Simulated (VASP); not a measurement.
# TiCo3 (Pm-3m) in VASP: a series of runs, part 2 of 2

VASP 6.6.1. The steps go on from the part before.

## (3) Single point, PBEsol (8.65 Å³/atom)

This run uses another cell than the first one, of 8.65 Å³/atom.

The input, INCAR:

```
  PREC = Accurate
  ENCUT = 520
  EDIFF = 1E-6
  ISMEAR = -1
  SIGMA = 0.05
  LREAL = F
  LASPH = T
  NELM = 100
  ALGO = Normal
  ISIF = 2
  LWAVE = F
  LCHARG = F
  GGA = PS
  NBANDS = 28
```

The input, KPOINTS:

```
Automatic mesh
0
Gamma
  10 10 10
```

The input, POSCAR:

```
TiCo3
1.0
    3.2588250622      0.0000000000      0.0000000000
    0.0000000000      3.2588250622      0.0000000000
    0.0000000000      0.0000000000      3.2588250622
Ti Co
1 3
Direct
    0.0000000000      0.0000000000      0.0000000000
    0.0000000000      0.5000000000      0.5000000000
    0.5000000000      0.0000000000      0.5000000000
    0.5000000000      0.5000000000      0.0000000000
```

Potentials or basis: VASP PAW PBE potentials, release 64 (Ti_sv, Co).

On the command line:

```sh
cat potpaw_PBE.64/Ti_sv/POTCAR potpaw_PBE.64/Co/POTCAR > POTCAR
mpirun -np 1 vasp_std > vasp.out
```

OUTCAR:

```text
PREC = Accurate
   ENCUT = 520
   EDIFF = 1E-6
   ISMEAR = -1
   LREAL = F
   LASPH = T
   NELM = 100
   ISIF = 2
   GGA = PS

 ion  position               nearest neighbor table
   1  0.000  0.000  0.000-   2 2.30   3 2.30   4 2.30   2 2.30   3 2.30   2 2.30   4 2.30   2 2.30
                             3 2.30   4 2.30   3 2.30   4 2.30
   2  0.000  0.500  0.500-   1 2.30   3 2.30   4 2.30   1 2.30   4 2.30   1 2.30   3 2.30   1 2.30
                             3 2.30   4 2.30   4 2.30   3 2.30
   3  0.500  0.000  0.500-   1 2.30   2 2.30   4 2.30   1 2.30   4 2.30   2 2.30   4 2.30   4 2.30
                             1 2.30   2 2.30   1 2.30   2 2.30
   4  0.500  0.500  0.000-   1 2.30   2 2.30   3 2.30   2 2.30   3 2.30   1 2.30   3 2.30   3 2.30
                             1 2.30   2 2.30   2 2.30   1 2.30

  LATTYP: Found a simple cubic cell.
 ALAT       =     3.2588250622

  Lattice vectors:

 A1 = (   3.2588250622,   0.0000000000,   0.0000000000)
 A2 = (   0.0000000000,   3.2588250622,   0.0000000000)
 A3 = (   0.0000000000,   0.0000000000,   3.2588250622)

Analysis of symmetry for initial positions (statically):
=====================================================================
 Subroutine PRICEL returns:
 Original cell was already a primitive cell.

 Routine SETGRP: Setting up the symmetry group for a
 simple cubic supercell.

 Subroutine GETGRP returns: Found 48 space group operations
 (whereof 48 operations were pure point group operations)
 out of a pool of 48 trial point group operations.

The static configuration has the point symmetry O_h .

Analysis of symmetry for dynamics (positions and initial velocities):
=====================================================================
 Subroutine PRICEL returns:
 Original cell was already a primitive cell.

[... 126 lines left out ...]
   ISMEAR =    -1;   SIGMA  =   0.05  broadening in eV -4-tet -1-fermi 0-gaus
   EFERMI_NEDOS =   21; number of points for ismear=-14 and -15
   IALGO  =     38    algorithm
   IMIX   =      4    mixing-type and parameters
     AMIX     =   0.40;   BMIX     =  1.00
     AMIX_MAG =   1.60;   BMIX_MAG =  1.00
  volume/ion in A,a.u.               =       8.65        58.39
  Fermi-wavevector in a.u.,A,eV,Ry     =   1.703604  3.219345 39.487734  2.902267
  Thomas-Fermi vector in A             =   2.783160
   LORBIT       =      0    0 simple, 1 ext, 2 COOP (PROOUT), +10 PAW based schemes
   GGA     = PS    functional components
   LHFCALC =     F    Hartree Fock is set to
   AEXX    =    0.0000 exact exchange contribution
   IVDW    =     0    specifies the selected vdW correction
   LEPSILON=     F    determine dielectric tensor
   LRPA    =     F    only Hartree local field effects (RPA)
 non-spin polarized calculation
  energy-cutoff  :      520.00
  volume of cell :       34.61
 maximum number of plane-waves:       952
   NGX = 13   NGY = 13   NGZ = 13

 number of electron      39.0000015 magnetization

 Free energy of the ion-electron system (eV)
  ---------------------------------------------------
  ext. energy  EPLUGINS =         0.00000000
  ---------------------------------------------------
  free energy    TOTEN  =       -30.56231993 eV

  energy without entropy =      -30.53349301  energy(sigma->0) =      -30.54790647

 E-fermi :  14.5391     XC(G=0): -15.1205

 val. band max:       14.5244460181   @ k =   0.2000   0.0000   0.0000
 cond. band min:      14.5448639447   @ k =   0.5000   0.1000   0.0000
 fundamental gap:      0.0204179266
 Fermi energy:        14.5391031659

 k-point     1 :       0.0000    0.0000    0.0000
  band No.  band energies     occupation
      1     -41.0672      2.00000
      2     -17.5049      2.00000
      3     -17.5049      2.00000
      4     -17.5049      2.00000
      5       5.2334      2.00000
      6       8.3344      2.00000
[... 733 lines left out ...]
     27      22.9346      0.00000
     28      23.0993      0.00000

 [... further k-points ...]

------------------------ aborting loop because EDIFF is reached ----------------------------------------

  FORCE on cell =-STRESS in cart. coord.  units (eV):
  Direction    XX          YY          ZZ          XY          YZ          ZX
  --------------------------------------------------------------------------------------
  -------------------------------------------------------------------------------------
  Total       20.3520546     20.3520546     20.3520546     -0.0000000     -0.0000000      0.0000000
  in kB      942.1839427    942.1839427    942.1839427     -0.0000000     -0.0000000      0.0000000
  external PRESSURE =     942.1839427 kB  Pullay stress =       0.0000000 kB

 VOLUME and BASIS-vectors are now :
 -----------------------------------------------------------------------------
  energy-cutoff  :      520.00
  volume of cell :       34.61
      direct lattice vectors                 reciprocal lattice vectors
     3.258825062  0.000000000  0.000000000     0.306859061  0.000000000  0.000000000
     0.000000000  3.258825062  0.000000000     0.000000000  0.306859061  0.000000000
     0.000000000  0.000000000  3.258825062     0.000000000  0.000000000  0.306859061

 POSITION                                       TOTAL-FORCE (eV/Angst)
 -----------------------------------------------------------------------------------
      0.00000      0.00000      0.00000         0.000000      0.000000      0.000000
      0.00000      1.62941      1.62941         0.000000      0.000000      0.000000
      1.62941      0.00000      1.62941         0.000000      0.000000      0.000000
      1.62941      1.62941      0.00000         0.000000      0.000000      0.000000
 -----------------------------------------------------------------------------------
    total drift:                                0.000000     -0.000000     -0.000000

  FREE ENERGIE OF THE ION-ELECTRON SYSTEM (eV)
  ---------------------------------------------------
  free  energy   TOTEN  =       -30.5623199338 eV

  energy  without entropy=      -30.5334930068  energy(sigma->0) =      -30.54790647
```

Wall time 47 s (1 thread of Intel Xeon 8259CL, shared host); peak memory 0.17 GiB.

Results:

| Property | Result |
| --- | --- |
| Free energy | -30.5623 eV |
| Pressure | 94.2 GPa |
| Band gap on the k mesh | zero (an odd number of electrons rules out a gap without spin polarisation) |

Caveat: the cell stands under pressure; the PAW data sets were made with another functional, which shifts forces and pressure a little; the run has no spin polarisation. Spin polarisation is off, so any magnetic state and its effect on volume and gap are missing.

## (4) Single point, PBEsol (9.34 Å³/atom)

This run uses another cell than the first one, of 9.34 Å³/atom.

The input, INCAR:

```
SYSTEM = TiCo3
ALGO     = Normal         ! electronic algorithm
EDIFF    = 1E-6           ! SCF threshold, eV
ENCUT    = 520            ! plane-wave cutoff, eV
GGA      = PS             ! functional
ISIF     = 2              ! what is computed and relaxed
ISMEAR   = -1             ! smearing method
LASPH    = .TRUE.         ! aspherical terms in the spheres
LCHARG   = .FALSE.        ! write CHGCAR
LREAL    = .FALSE.        ! projectors in reciprocal space
LWAVE    = .FALSE.        ! write WAVECAR
NBANDS   = 28             ! bands
NELM     = 80             ! most SCF steps
PREC     = Accurate       ! precision mode
SIGMA    = 0.05           ! smearing width, eV
```

The input, KPOINTS:

```
k-points
0
G
  10 10 10
  0 0 0
```

The input, POSCAR:

```
TiCo3
1.0
    3.3424208696      0.0000000000      0.0000000000
    0.0000000000      3.3424208696      0.0000000000
    0.0000000000      0.0000000000      3.3424208696
Ti Co
1 3
Direct
    0.0000000000      0.0000000000      0.0000000000
    0.0000000000      0.5000000000      0.5000000000
    0.5000000000      0.0000000000      0.5000000000
    0.5000000000      0.5000000000      0.0000000000
```

Potentials or basis: VASP PAW PBE potentials, release 64 (Ti_sv, Co).

On the command line:

```sh
cat potpaw_PBE.64/Ti_sv/POTCAR potpaw_PBE.64/Co/POTCAR > POTCAR
mpirun -np 1 vasp_std > vasp.out
```

OUTCAR:

```text
SYSTEM = TiCo3
   EDIFF = 1E-6
   ENCUT = 520
   GGA = PS
   ISIF = 2
   ISMEAR = -1
   LASPH = .TRUE.
   LREAL = .FALSE.
   NELM = 80
   PREC = Accurate

 ion  position               nearest neighbor table
   1  0.000  0.000  0.000-   2 2.36   3 2.36   4 2.36   2 2.36   3 2.36   2 2.36   4 2.36   2 2.36
                             3 2.36   4 2.36   3 2.36   4 2.36
   2  0.000  0.500  0.500-   1 2.36   3 2.36   4 2.36   1 2.36   4 2.36   1 2.36   3 2.36   1 2.36
                             3 2.36   4 2.36   4 2.36   3 2.36
   3  0.500  0.000  0.500-   1 2.36   2 2.36   4 2.36   1 2.36   4 2.36   2 2.36   4 2.36   4 2.36
                             1 2.36   2 2.36   1 2.36   2 2.36
   4  0.500  0.500  0.000-   1 2.36   2 2.36   3 2.36   2 2.36   3 2.36   1 2.36   3 2.36   3 2.36
                             1 2.36   2 2.36   2 2.36   1 2.36

  LATTYP: Found a simple cubic cell.
 ALAT       =     3.3424208696

  Lattice vectors:

 A1 = (   3.3424208696,   0.0000000000,   0.0000000000)
 A2 = (   0.0000000000,   3.3424208696,   0.0000000000)
 A3 = (   0.0000000000,   0.0000000000,   3.3424208696)

[... 177 lines left out ...]

 E-fermi :  13.2051     XC(G=0): -14.6454

 val. band max:       13.1915380690   @ k =   0.2000   0.0000   0.0000
 cond. band min:      13.2119660331   @ k =   0.5000   0.1000   0.0000
 fundamental gap:      0.0204279642
 Fermi energy:        13.2050936942

 k-point     1 :       0.0000    0.0000    0.0000
  band No.  band energies     occupation
      1     -42.5339      2.00000
      2     -18.9492      2.00000
      3     -18.9492      2.00000
      4     -18.9492      2.00000
      5       4.2531      2.00000
      6       7.6043      2.00000
[... 733 lines left out ...]
     27      20.9640      0.00000
     28      21.0869      0.00000

 [... further k-points ...]

------------------------ aborting loop because EDIFF is reached ----------------------------------------

  FORCE on cell =-STRESS in cart. coord.  units (eV):
  Direction    XX          YY          ZZ          XY          YZ          ZX
  --------------------------------------------------------------------------------------
  -------------------------------------------------------------------------------------
  Total       12.5268994     12.5268994     12.5268994      0.0000000     -0.0000000      0.0000000
  in kB      537.4904728    537.4904728    537.4904728      0.0000000     -0.0000000      0.0000000
  external PRESSURE =     537.4904728 kB  Pullay stress =       0.0000000 kB

 VOLUME and BASIS-vectors are now :
 -----------------------------------------------------------------------------
  energy-cutoff  :      520.00
  volume of cell :       37.34
      direct lattice vectors                 reciprocal lattice vectors
     3.342420870  0.000000000  0.000000000     0.299184345  0.000000000  0.000000000
     0.000000000  3.342420870  0.000000000     0.000000000  0.299184345  0.000000000
     0.000000000  0.000000000  3.342420870     0.000000000  0.000000000  0.299184345

 POSITION                                       TOTAL-FORCE (eV/Angst)
 -----------------------------------------------------------------------------------
      0.00000      0.00000      0.00000         0.000000      0.000000      0.000000
      0.00000      1.67121      1.67121         0.000000      0.000000      0.000000
      1.67121      0.00000      1.67121         0.000000      0.000000      0.000000
      1.67121      1.67121      0.00000         0.000000      0.000000      0.000000
 -----------------------------------------------------------------------------------
    total drift:                                0.000000      0.000000      0.000000

  FREE ENERGIE OF THE ION-ELECTRON SYSTEM (eV)
  ---------------------------------------------------
  free  energy   TOTEN  =       -31.8042328053 eV

  energy  without entropy=      -31.7721214731  energy(sigma->0) =      -31.78817714
```

stdout:

```text
POSCAR found type information on POSCAR TiCo
 POSCAR found :  2 types and       4 ions
 scaLAPACK will be used
 -----------------------------------------------------------------------------
|                                                                             |
|                                                                             |
|     You enforced a specific xc type in the INCAR file but a different       |
|     I HOPE YOU KNOW WHAT YOU ARE DOING!                                     |
|                                                                             |
 -----------------------------------------------------------------------------

 LDA part: xc-table for (Slater+PW92), standard interpolation
 POSCAR, INCAR and KPOINTS ok, starting setup
 FFT: planning ... GRIDC
 FFT: planning ... GRID_SOFT
 FFT: planning ... GRID
 WAVECAR not read
 entering main loop
```

It took 88 s on 1 thread of Intel Xeon 8259CL, shared host; peak memory 0.19 GiB.

What came out:

* Free energy: -31.8042 eV
* Pressure: 53.7 GPa
* Band gap on the k mesh: zero (an odd number of electrons rules out a gap without spin polarisation)

Caveat: the cell stands under pressure; the PAW data sets were made with another functional, which shifts forces and pressure a little; the run has no spin polarisation.

## (5) Single point, PBEsol (9.34 Å³/atom)

This run uses another cell than the first one, of 9.34 Å³/atom.

The input, INCAR:

```
ALGO = Normal ; EDIFF = 1E-6
ENCUT = 520 ; GGA = PS
ISIF = 2 ; ISMEAR = -1
LASPH = T ; LCHARG = F
LREAL = F ; LWAVE = F
NBANDS = 28 ; NELM = 60
PREC = Accurate ; SIGMA = 0.05
```

The input, KPOINTS:

```
k-points
0
Gamma
  10 10 10
```

POSCAR is that of step 4.

Potentials or basis: VASP PAW PBE potentials, release 64 (Ti_sv, Co).

On the command line:

```sh
cat potpaw_PBE.64/Ti_sv/POTCAR potpaw_PBE.64/Co/POTCAR > POTCAR
mpirun -np 1 vasp_std > vasp.out
```

OUTCAR:

```text
EDIFF = 1E-6
   ENCUT = 520
   GGA = PS
   ISIF = 2
   ISMEAR = -1
   LASPH = T
   LREAL = F
   NELM = 60
   PREC = Accurate

 ion  position               nearest neighbor table
   1  0.000  0.000  0.000-   2 2.36   3 2.36   4 2.36   2 2.36   3 2.36   2 2.36   4 2.36   2 2.36
                             3 2.36   4 2.36   3 2.36   4 2.36
   2  0.000  0.500  0.500-   1 2.36   3 2.36   4 2.36   1 2.36   4 2.36   1 2.36   3 2.36   1 2.36
                             3 2.36   4 2.36   4 2.36   3 2.36
[... 949 lines left out ...]
  --------------------------------------------------------------------------------------
  -------------------------------------------------------------------------------------
  Total       12.5268994     12.5268994     12.5268994      0.0000000     -0.0000000      0.0000000
  in kB      537.4904728    537.4904728    537.4904728      0.0000000     -0.0000000      0.0000000
  external PRESSURE =     537.4904728 kB  Pullay stress =       0.0000000 kB

 VOLUME and BASIS-vectors are now :
 -----------------------------------------------------------------------------
  energy-cutoff  :      520.00
  volume of cell :       37.34
      direct lattice vectors                 reciprocal lattice vectors
     3.342420870  0.000000000  0.000000000     0.299184345  0.000000000  0.000000000
     0.000000000  3.342420870  0.000000000     0.000000000  0.299184345  0.000000000
     0.000000000  0.000000000  3.342420870     0.000000000  0.000000000  0.299184345

 POSITION                                       TOTAL-FORCE (eV/Angst)
 -----------------------------------------------------------------------------------
      0.00000      0.00000      0.00000         0.000000      0.000000      0.000000
      0.00000      1.67121      1.67121         0.000000      0.000000      0.000000
      1.67121      0.00000      1.67121         0.000000      0.000000      0.000000
      1.67121      1.67121      0.00000         0.000000      0.000000      0.000000
 -----------------------------------------------------------------------------------
    total drift:                                0.000000      0.000000      0.000000

  FREE ENERGIE OF THE ION-ELECTRON SYSTEM (eV)
  ---------------------------------------------------
  free  energy   TOTEN  =       -31.8042328053 eV

  energy  without entropy=      -31.7721214731  energy(sigma->0) =      -31.78817714
```

It took 1.8 min on 1 thread of Intel Xeon 8259CL, shared host; peak memory 0.19 GiB.

What came out:

```yaml
Free_energy: -31.8042 eV
Pressure: 53.7 GPa
Band_gap_on_the_k_mesh: zero (an odd number of electrons rules out a gap without spin polarisation)
```

Caveat: the cell stands under pressure; the PAW data sets were made with another functional, which shifts forces and pressure a little; the run has no spin polarisation.

## (6) Overview

| cell | gap on the mesh (eV) | pressure (GPa) |
| --- | --- | --- |
| a = 3.171 Å, 4 atoms | none | 152.3 |
| a = 3.259 Å, 4 atoms | none | 94.2 |
| a = 3.342 Å, 4 atoms | none | 53.7 |

Alike in all rows: task single point; level PBEsol; potentials or basis VASP PAW PBE potentials, release 64 (Ti_sv, Co); no spin polarisation; k mesh 10 × 10 × 10; cutoff (eV) 520; smearing fermi-dirac 0.05 eV.

Caveats: the cell stands under pressure; the PAW data sets were made with another functional, which shifts forces and pressure a little; the run has no spin polarisation.

Total energies depend on the potentials used, so only differences within one code and one set of settings carry meaning.
